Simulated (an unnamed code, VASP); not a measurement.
## Two plane-wave programs on AlGa2

```xyz
6
Lattice="3.0144 0.0000 0.0000 -1.5072 2.6106 0.0000 0.0000 0.0000 13.8316" Properties=species:S:1:pos:R:3 pbc="T T T"
Al    0.0000    0.0000    0.0000
Al    0.0000    0.0000    6.9158
Ga    0.0000    1.7404   11.6598
Ga    0.0000    1.7404    9.0875
Ga    1.5072    0.8702    2.1717
Ga    1.5072    0.8702    4.7441
```

Change from the starting cell: species swapped into the VS2 type (P6_3/mmc, No. 194).

Alike in both runs: functional PBE; k mesh 6 × 6 × 1; occupations gaussian, width 0.1 eV; no spin polarisation.

The unnamed code relaxed the structure, and its values are those at the end. VASP's run is a single point on that final structure, the one shown.

```csv
,VASP,unnamed code
version,VASP 6.6.1,unnamed code
potentials or method,"VASP PAW PBE potentials, release 64 (Al, Ga_d)","scalar-relativistic, plane waves, PAW"
plane-wave cutoff (eV),520,420
valence electrons in the cell,58,58
```

```tsv
	VASP	unnamed code	unnamed code less VASP
gap on the k mesh at the Fermi level (eV)	none	none	-
pressure (GPa)	-0.2	-0.3	-0.06
rms of the force components (eV/Å)	0.003	0.001	-0.0025
```

A gap of «none» marks a metal or a gap that the smearing closes.

The k mesh is coarse, so the values compare programs but aren't converged.

Time and hardware:

- unnamed code: 62 s of wall time on 1 thread of an AMD EPYC 7R43 (Zen 3), started by `dft run input.yaml --threads 1 --pin off --max-ram 2560MiB --backend cpu --events-out ev --progress --plain --runs-dir out`.

Each time is that of a single run on a host shared with other jobs, which can slow it. The unnamed code's time covers its whole relaxation, of 22 steps. The unnamed code was a development build.
